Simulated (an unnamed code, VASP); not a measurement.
## TiSeS in VASP and in the unnamed code

```xyz
3
Lattice="3.4883 0.0000 0.0000 -1.7441 3.0209 0.0000 0.0000 0.0000 6.1819" Properties=species:S:1:pos:R:3 pbc="T T T"
Ti    0.0000    2.0140    6.0952
Se    1.7441    1.0070    1.5035
S     0.0000    0.0000    4.7651
```

Alike in both runs: task single point; functional B3LYP; k mesh 3 × 3 × 1; no spin polarisation.

|  | VASP | unnamed code |
| --- | --- | --- |
| version | VASP 6.6.1 | unnamed code |
| potentials or method | VASP PAW PBE potentials, release 64 (Ti_sv, Se, S), cutoff 400 eV | plane waves, PAW |
| occupations | gaussian, width 0.01 eV | fixed |
| valence electrons in the cell | 24 | 34 |

VASP gave:

| Item | Value |
| --- | --- |
| gap on the k mesh at the Fermi level (eV) | 1.15 |

Task: What did the unnamed code give for the same quantities?

Result: gap on the k mesh at the Fermi level (eV): 1.07.

VASP's potentials were made for PBE, not for B3LYP. VASP's potentials hold 24 valence electrons a cell and the unnamed code's 34, so a difference there can come from the potentials and not from the codes. The unnamed code's warnings: metallic iterate, metallic semilocal start.

The k mesh is coarse, so the values compare programs but aren't converged.

Cost of the runs:

|  | VASP | unnamed code |
| --- | --- | --- |
| wall time | not given | 8.4 s |
| run on | 1 core | 1 thread |
| processor | Intel Xeon 8481C | Arm Neoverse V2 |
| launch command | `mpirun -np 1 vasp_std > vasp.out` | not recorded |

Each run was timed once on a host shared with other jobs, which can slow it. A run may also have computed things that aren't shown. The unnamed code was a development build.
